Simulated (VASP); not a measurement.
# Pt (Pm-3m) in VASP: notebook

Pt is run at these levels: PBEsol; tasks: relaxation of cell and atoms, single point.

Everything below comes from runs of VASP 6.6.1. Logs are shortened: lines on timing, memory, paths and dates and some standing lists are left out, and cuts for length are marked.

**1. The cell of the first run**

The structure is cubic, space group Pm-3m (No. 221). The conventional cell has a = 2.327 Å, b = 2.327 Å, c = 2.327 Å, α = 90.00°, β = 90.00°, γ = 90.00°. Pt (site symmetry m-3m) has 6 Pt at 2.33 Å within 3.1 Å.

This isn't the form of Pt at room conditions, which is fcc.

**2. Relaxation of cell and atoms, PBEsol, target pressure 120 GPa, at which the enthalpy is minimised**

INCAR

```
PREC = Accurate ; ENCUT = 500
EDIFF = 1E-7 ; ISMEAR = -1
SIGMA = 0.05 ; LREAL = F
LASPH = T ; NELM = 120
ALGO = Normal ; ISIF = 3
LWAVE = F ; LCHARG = F
GGA = PS ; IBRION = 2
NSW = 60 ; EDIFFG = -0.005
PSTRESS = 1200.0 ; GGA_COMPAT = F
NELMIN = 4
```

KPOINTS

```
Automatic mesh
0
Gamma
  16 16 16
```

POSCAR

```
Pt
1.0
    2.3271693832      0.0000000000      0.0000000000
    0.0000000000      2.3271693832      0.0000000000
    0.0000000000      0.0000000000      2.3271693832
Pt
1
Direct
    0.0000000000      0.0000000000      0.0000000000
```

Potentials or basis: VASP PAW PBE potentials, release 64 (Pt).

Started as:

```
> cat potpaw_PBE.64/Pt/POTCAR > POTCAR
> mpirun -np 1 vasp_std > vasp.out
```

OUTCAR:

```text
PREC = Accurate
   ENCUT = 500
   EDIFF = 1E-7
   ISMEAR = -1
   LREAL = F
   LASPH = T
   NELM = 120
   ISIF = 3
   GGA = PS
   IBRION = 2
   NSW = 60
   EDIFFG = -0.005
   PSTRESS = 1200.0
   NELMIN = 4

 ion  position               nearest neighbor table
   1  0.000  0.000  0.000-

  LATTYP: Found a simple cubic cell.
 ALAT       =     2.3271693832

  Lattice vectors:

 A1 = (   2.3271693832,   0.0000000000,   0.0000000000)
 A2 = (   0.0000000000,   2.3271693832,   0.0000000000)
 A3 = (   0.0000000000,   0.0000000000,   2.3271693832)

Analysis of symmetry for initial positions (statically):
=====================================================================
 Subroutine PRICEL returns:
 Original cell was already a primitive cell.

 Routine SETGRP: Setting up the symmetry group for a
 simple cubic supercell.

 Subroutine GETGRP returns: Found 48 space group operations
 (whereof 48 operations were pure point group operations)
 out of a pool of 48 trial point group operations.

The static configuration has the point symmetry O_h .

Analysis of symmetry for dynamics (positions and initial velocities):
=====================================================================
 Subroutine PRICEL returns:
 Original cell was already a primitive cell.

 Routine SETGRP: Setting up the symmetry group for a
 simple cubic supercell.

 Subroutine GETGRP returns: Found 48 space group operations
 (whereof 48 operations were pure point group operations)
 out of a pool of 48 trial point group operations.

The dynamic configuration has the point symmetry O_h .

 Subroutine INISYM returns: Found 48 space group operations
 (whereof 48 operations are pure point group operations),
 and found     1 'primitive' translations

----------------------------------------------------------------------------------------

                                     Primitive cell

  volume of cell :      12.6033

  direct lattice vectors                    reciprocal lattice vectors
     2.327169383  0.000000000  0.000000000     0.429706581  0.000000000  0.000000000
     0.000000000  2.327169383  0.000000000     0.000000000  0.429706581  0.000000000
     0.000000000  0.000000000  2.327169383     0.000000000  0.000000000  0.429706581

  length of vectors
     2.327169383  2.327169383  2.327169383     0.429706581  0.429706581  0.429706581

  position of ions in fractional coordinates (direct lattice)
     0.000000000  0.000000000  0.000000000

  ion indices of the primitive-cell ions
   primitive index   ion index
                 1           1

----------------------------------------------------------------------------------------

 KPOINTS: Automatic mesh

Automatic generation of k-mesh.
 Grid dimensions read from file:
 generate k-points for:   16   16   16

 Generating k-lattice:

  Cartesian coordinates                     Fractional coordinates (reciprocal lattice)
     0.026856661  0.000000000  0.000000000     0.062500000  0.000000000  0.000000000
     0.000000000  0.026856661  0.000000000     0.000000000  0.062500000  0.000000000
     0.000000000  0.000000000  0.026856661     0.000000000  0.000000000  0.062500000

  Length of vectors
     0.026856661  0.026856661  0.026856661

  Shift w.r.t. Gamma in fractional coordinates (k-lattice)
     0.000000000  0.000000000  0.000000000

 Subroutine IBZKPT returns following result:
 ===========================================

 Found    165 irreducible k-points:

 Following reciprocal coordinates:
            Coordinates               Weight
  0.000000  0.000000  0.000000      1.000000
  0.062500  0.000000  0.000000      6.000000
  0.125000  0.000000  0.000000      6.000000
  0.187500  0.000000  0.000000      6.000000
  0.250000  0.000000  0.000000      6.000000
  0.312500  0.000000  0.000000      6.000000
[... 16 lines left out ...]
  0.437500  0.125000  0.000000     24.000000
  0.500000  0.125000  0.000000     12.000000
 [... further k-points ...]
   k-points           NKPTS =    165   k-points in BZ     NKDIM =    165   number of bands    NBANDS=      9
   number of dos      NEDOS =    301   number of ions     NIONS =      1
   total plane-waves  NPLWV =   5832
   dimension x,y,z NGX =    18 NGY =   18 NGZ =   18
   dimension x,y,z NGXF=    36 NGYF=   36 NGZF=   36
   ions per type =               1
   NGX,Y,Z   is equivalent  to a cutoff of  12.86, 12.86, 12.86 a.u.
   NGXF,Y,Z  is equivalent  to a cutoff of  25.72, 25.72, 25.72 a.u.
 SYSTEM =  unknown system
   PREC   = accura    normal or accurate (medium, high low for compatibility)
   ISTART =      0    job   : 0-new  1-cont  2-samecut
   ICHARG =      2    charge: 1-file 2-atom 10-const
   ISPIN  =      1    spin polarized calculation?
   LNONCOLLINEAR =      F non collinear calculations
   LSORBIT =      F    spin-orbit coupling
   LASPH  =      T    aspherical Exc in radial PAW
   ENCUT  =  500.0 eV  36.75 Ry    6.06 a.u.   4.24  4.24  4.24*2*pi/ulx,y,z
   NELM   =    120;   NELMIN=  4; NELMDL= -5     # of ELM steps
   EDIFF  = 0.1E-06   stopping-criterion for ELM
   LREAL  =      F    real-space projection
   EDIFFG = -.5E-02   stopping-criterion for IOM
   NSW    =     60    number of steps for IOM
   IBRION =      2    ionic relax: 0-MD 1-quasi-New 2-CG
   NFREE  =      1    steps in history (QN), initial steepest desc. (CG)
   ISIF   =      3    stress and relaxation
   ISYM   =      2    0-nonsym 1-usesym 2-fastsym
   POTIM  = 0.5000    time-step for ionic-motion
   TEBEG  =    0.0;   TEEND  =   0.0 temperature during run
   PSTRESS= 1200.0 pullay stress
   NELECT =      10.0000    total number of electrons
   NUPDOWN=      -1.0000    fix difference up-down
   EMIN   =  10.00;   EMAX   =-10.00  energy-range for DOS
   EFERMI =   0.00;   METHOD = LEGACY
   ISMEAR =    -1;   SIGMA  =   0.05  broadening in eV -4-tet -1-fermi 0-gaus
   EFERMI_NEDOS =   21; number of points for ismear=-14 and -15
   IALGO  =     38    algorithm
   IMIX   =      4    mixing-type and parameters
     AMIX     =   0.40;   BMIX     =  1.00
     AMIX_MAG =   1.60;   BMIX_MAG =  1.00
  volume/ion in A,a.u.               =      12.60        85.05
  Fermi-wavevector in a.u.,A,eV,Ry     =   1.515585  2.864040 31.252535  2.296997
  Thomas-Fermi vector in A             =   2.625089
   LORBIT       =      0    0 simple, 1 ext, 2 COOP (PROOUT), +10 PAW based schemes
   GGA     = PS    functional components
   LHFCALC =     F    Hartree Fock is set to
   AEXX    =    0.0000 exact exchange contribution
   IVDW    =     0    specifies the selected vdW correction
   LEPSILON=     F    determine dielectric tensor
   LRPA    =     F    only Hartree local field effects (RPA)
 conjugate gradient relaxation of ions
 non-spin polarized calculation
  energy-cutoff  :      500.00
  volume of cell :       12.60
 maximum number of plane-waves:       341
 NGX is ok and might be reduce to    18

--------------------------------------- Ionic step        1  -------------------------------------------

 number of electron      10.0000000 magnetization

 number of electron       9.9999999 magnetization

 Free energy of the ion-electron system (eV)
  ---------------------------------------------------
  ext. energy  EPLUGINS =         0.00000000
  ---------------------------------------------------
  free energy    TOTEN  =        -4.76163418 eV

  energy without entropy =       -4.75424883  energy(sigma->0) =       -4.75794150

------------------------ aborting loop because EDIFF is reached ----------------------------------------

  FORCE on cell =-STRESS in cart. coord.  units (eV):
  Direction    XX          YY          ZZ          XY          YZ          ZX
  --------------------------------------------------------------------------------------
  -------------------------------------------------------------------------------------
  Total       12.2938434     12.2938434     12.2938434     -0.0000000     -0.0000000      0.0000000
  in kB     1562.8391306   1562.8391306   1562.8391306     -0.0000000     -0.0000000      0.0000000
  external PRESSURE =     362.8391306 kB  Pullay stress =    1200.0000000 kB
[... 22 lines left out ...]
  enthalpy is  TOTEN    =         4.6779887672 eV   P V=        9.4396229491

--------------------------------------- Ionic step        2  -------------------------------------------

 number of electron      10.0000006 magnetization

 E-fermi :   7.6067     XC(G=0): -12.2880

 val. band max:        7.6054005330   @ k =   0.1250   0.1250   0.0000
 cond. band min:       7.6092673544   @ k =   0.5000   0.3750   0.0000
 fundamental gap:      0.0038668213
 Fermi energy:         7.6067303740

 k-point     1 :       0.0000    0.0000    0.0000
  band No.  band energies     occupation
      1      -0.6097      2.00000
      2       2.1628      2.00000
      3       2.1628      2.00000
      4       7.8739      0.00952
      5       7.8739      0.00952
      6       7.8739      0.00952
      7      22.5733      0.00000
      8      22.5733      0.00000
      9      22.5733      0.00000
[... 341 lines left out ...]
  FREE ENERGIE OF THE ION-ELECTRON SYSTEM (eV)
  ---------------------------------------------------
  free  energy   TOTEN  =        -5.3480053694 eV

  energy  without entropy=       -5.3397555490  energy(sigma->0) =       -5.34388046

  enthalpy is  TOTEN    =         4.6179047945 eV   P V=        9.9659101639

[... ionic steps 4 to 13 ...]

--------------------------------------- Ionic step       14  -------------------------------------------

 number of electron      10.0000002 magnetization

------------------------ aborting loop because EDIFF is reached ----------------------------------------

  FORCE on cell =-STRESS in cart. coord.  units (eV):
  Direction    XX          YY          ZZ          XY          YZ          ZX
  --------------------------------------------------------------------------------------
  -------------------------------------------------------------------------------------
  Total        9.8825885      9.8825885      9.8825885     -0.0000000      0.0000000     -0.0000000
  in kB     1201.6088290   1201.6088290   1201.6088290     -0.0000000      0.0000000     -0.0000000
  external PRESSURE =       1.6088290 kB  Pullay stress =    1200.0000000 kB
[... 59 lines left out ...]
  enthalpy is  TOTEN    =         4.6151457347 eV   P V=        9.8703018658

--------------------------------------- Ionic step       16  -------------------------------------------

 number of electron      10.0000002 magnetization

 Free energy of the ion-electron system (eV)
  ---------------------------------------------------
  ext. energy  EPLUGINS =         0.00000000
  ---------------------------------------------------
  free energy    TOTEN  =        -5.25704659 eV

  energy without entropy =       -5.24889974  energy(sigma->0) =       -5.25297316

 E-fermi :  13.9775     XC(G=0): -14.2873

 val. band max:       13.9744934179   @ k =   0.4375   0.3750   0.0625
 cond. band min:      13.9782280237   @ k =   0.2500   0.1250   0.0625
 fundamental gap:      0.0037346058
 Fermi energy:        13.9774817121

 k-point     1 :       0.0000    0.0000    0.0000
  band No.  band energies     occupation
      1       2.1833      2.00000
      2       5.0511      2.00000
      3       5.0511      2.00000
      4      14.6210      0.00001
      5      14.6210      0.00001
      6      14.6210      0.00001
      7      30.7304      0.00000
      8      30.7304      0.00000
      9      30.7304      0.00000
[... 304 lines left out ...]
  FREE ENERGIE OF THE ION-ELECTRON SYSTEM (eV)
  ---------------------------------------------------
  free  energy   TOTEN  =        -5.2570465894 eV

  energy  without entropy=       -5.2488997371  energy(sigma->0) =       -5.25297316

  enthalpy is  TOTEN    =         4.6151456711 eV   P V=        9.8721922605

 reached required accuracy - stopping structural energy minimisation
```

Wall time 2.3 min (1 thread of Intel Xeon 8481C, shared host); peak memory 0.14 GiB.

What came out:

* Free energy: -5.2570 eV
* Relaxed volume: 13.18 Å³/atom
* Relaxed cell: a = 2.362 Å, b = 2.362 Å, c = 2.362 Å, α = 90.00°, β = 90.00°, γ = 90.00°
* Space group after relaxing (to 0.1 Å): Pm-3m (No. 221)
* Energy change on relaxing (the run minimises the enthalpy): -495.4 meV/atom
* Ionic steps: 16
* Pressure after relaxing: 119.9 GPa
* Band gap on the k mesh: zero (bands 5 and 6 overlap by 5.35 eV)

The path:
```tsv
step	energy change (eV)	largest force (eV/Å)	pressure (GPa)	volume (Å³)
1	0.0000	0.0000	156.28	12.60
2	-1.6089	0.0000	-12.97	18.56
3	-0.5864	0.0000	113.07	13.31
4	-0.4995	0.0000	119.64	13.19
5	-0.4906	0.0000	120.31	13.17
6	-0.4909	0.0000	120.29	13.17
7	-0.4916	0.0000	120.23	13.18
8	-0.4916	0.0000	120.23	13.18
9	-0.4917	0.0000	120.23	13.18
10	-0.4917	0.0000	120.23	13.18
11	-0.4917	0.0000	120.22	13.18
12	-0.4919	0.0000	120.21	13.18
13	-0.4921	0.0000	120.20	13.18
14	-0.4926	0.0000	120.16	13.18
15	-0.4935	0.0000	120.09	13.18
16	-0.4954	0.0000	119.95	13.18
```

Final structure:
```yaml
crystal:
  lattice:
    - [2.36219, 0.00000, 0.00000]
    - [0.00000, 2.36219, 0.00000]
    - [0.00000, 0.00000, 2.36219]
  atoms:
    - { symbol: Pt, position: [0.00000, 0.00000, 0.00000] }
```

Caveat: the cell is relaxed towards a set pressure, so the run minimises the enthalpy, not the energy; the PAW data sets were made with another functional, which shifts forces and pressure a little; spin-orbit coupling is left out, which moves the levels of the heavy elements.

**3. Single point, PBEsol**

This run uses another cell than the first one, of 13.19 Å³/atom.

INCAR

```
PREC = Accurate
ENCUT = 500
EDIFF = 1E-6
ISMEAR = -1
SIGMA = 0.05
LREAL = F
LASPH = T
NELM = 120
ALGO = Normal
ISIF = 2
LWAVE = F
LCHARG = F
GGA = PS
NBANDS = 11
GGA_COMPAT = F
```

KPOINTS

```
regular mesh
0
Gamma
  16 16 16
```

POSCAR

```
Pt
1.0
    2.3626912726      0.0000000000      0.0000000000
    0.0000000000      2.3626912726      0.0000000000
    0.0000000000      0.0000000000      2.3626912726
Pt
1
Direct
    0.0000000000      0.0000000000      0.0000000000
```

Potentials or basis: VASP PAW PBE potentials, release 64 (Pt).

Started as:

```
> cat potpaw_PBE.64/Pt/POTCAR > POTCAR
> mpirun -np 1 vasp_std > vasp.out
```

OUTCAR:

```text
PREC = Accurate
   ENCUT = 500
   EDIFF = 1E-6
   ISMEAR = -1
   LREAL = F
   LASPH = T
   NELM = 120
   ISIF = 2
   GGA = PS

 ion  position               nearest neighbor table
   1  0.000  0.000  0.000-

  LATTYP: Found a simple cubic cell.
 ALAT       =     2.3626912726

  Lattice vectors:

 A1 = (   2.3626912726,   0.0000000000,   0.0000000000)
 A2 = (   0.0000000000,   2.3626912726,   0.0000000000)
 A3 = (   0.0000000000,   0.0000000000,   2.3626912726)

Analysis of symmetry for initial positions (statically):
=====================================================================
 Subroutine PRICEL returns:
 Original cell was already a primitive cell.

 Routine SETGRP: Setting up the symmetry group for a
 simple cubic supercell.

 Subroutine GETGRP returns: Found 48 space group operations
 (whereof 48 operations were pure point group operations)
 out of a pool of 48 trial point group operations.

The static configuration has the point symmetry O_h .

Analysis of symmetry for dynamics (positions and initial velocities):
=====================================================================
[... 165 lines left out ...]
      1       2.1767      2.00000
      2       5.0449      2.00000
      3       5.0449      2.00000
      4      14.6058      0.00001
      5      14.6058      0.00001
      6      14.6058      0.00001
      7      30.7131      0.00000
      8      30.7131      0.00000
      9      30.7131      0.00000
     10      38.2849      0.00000
     11      41.1901      0.00000
[... 309 lines left out ...]
 k-point    24 :       0.5000    0.1250    0.0000
  band No.  band energies     occupation
      1       5.8596      2.00000
      2       6.8152      2.00000
      3       8.7055      2.00000
      4      10.9929      2.00000
      5      13.9452      1.17896
      6      14.3809      0.00047
      7      20.7663      0.00000
      8      30.7275      0.00000
      9      34.6900      0.00000
     10      35.3593      0.00000
     11      39.5545      0.00000

 [... further k-points ...]

------------------------ aborting loop because EDIFF is reached ----------------------------------------

  FORCE on cell =-STRESS in cart. coord.  units (eV):
  Direction    XX          YY          ZZ          XY          YZ          ZX
  --------------------------------------------------------------------------------------
  -------------------------------------------------------------------------------------
  Total        9.8332217      9.8332217      9.8332217     -0.0000000     -0.0000000      0.0000000
  in kB     1194.4981573   1194.4981573   1194.4981573     -0.0000000     -0.0000000      0.0000000
  external PRESSURE =    1194.4981573 kB  Pullay stress =       0.0000000 kB

 VOLUME and BASIS-vectors are now :
 -----------------------------------------------------------------------------
  energy-cutoff  :      500.00
  volume of cell :       13.19
      direct lattice vectors                 reciprocal lattice vectors
     2.362691273  0.000000000  0.000000000     0.423246156  0.000000000  0.000000000
     0.000000000  2.362691273  0.000000000     0.000000000  0.423246156  0.000000000
     0.000000000  0.000000000  2.362691273     0.000000000  0.000000000  0.423246156

 POSITION                                       TOTAL-FORCE (eV/Angst)
 -----------------------------------------------------------------------------------
      0.00000      0.00000      0.00000         0.000000      0.000000      0.000000
 -----------------------------------------------------------------------------------
    total drift:                                0.000000      0.000000      0.000000

  FREE ENERGIE OF THE ION-ELECTRON SYSTEM (eV)
  ---------------------------------------------------
  free  energy   TOTEN  =        -5.2638879338 eV

  energy  without entropy=       -5.2557334000  energy(sigma->0) =       -5.25981067
```

stdout:

```text
POSCAR found type information on POSCAR Pt
 POSCAR found :  1 types and       1 ions
 scaLAPACK will be used
 -----------------------------------------------------------------------------
|                                                                             |
|                                                                             |
|     You enforced a specific xc type in the INCAR file but a different       |
|     I HOPE YOU KNOW WHAT YOU ARE DOING!                                     |
|                                                                             |
 -----------------------------------------------------------------------------

 LDA part: xc-table for (Slater+PW92), standard interpolation
 POSCAR, INCAR and KPOINTS ok, starting setup
 FFT: planning ... GRIDC
 FFT: planning ... GRID_SOFT
 FFT: planning ... GRID
 WAVECAR not read
 entering main loop
```

Run time: 16 s. Hardware: 1 thread of Intel Xeon 8481C, shared host; peak memory 0.13 GiB.

What came out:

| Item | Value |
| --- | --- |
| Free energy | -5.2639 eV |
| Pressure | 119.4 GPa |
| Band gap on the k mesh | zero (bands 5 and 6 overlap by 5.34 eV) |

Levels at points of the mesh, in eV from the Fermi level:
```
           k point  band 3  band 4  band 5  band 6  band 7  band 8
(0.00, 0.00, 0.00)   -8.92    0.64    0.64    0.64   16.75   16.75
(0.50, 0.00, 0.00)   -3.07   -3.07   -2.13    1.02    6.80   15.99
(0.50, 0.50, 0.00)   -2.36   -2.36    3.32    4.52    4.52   14.15
(0.50, 0.50, 0.50)   -7.91    3.58    3.58    8.23   12.45   12.45
```

Caveat: the cell stands under pressure; the PAW data sets were made with another functional, which shifts forces and pressure a little; spin-orbit coupling is left out, which moves the levels of the heavy elements.
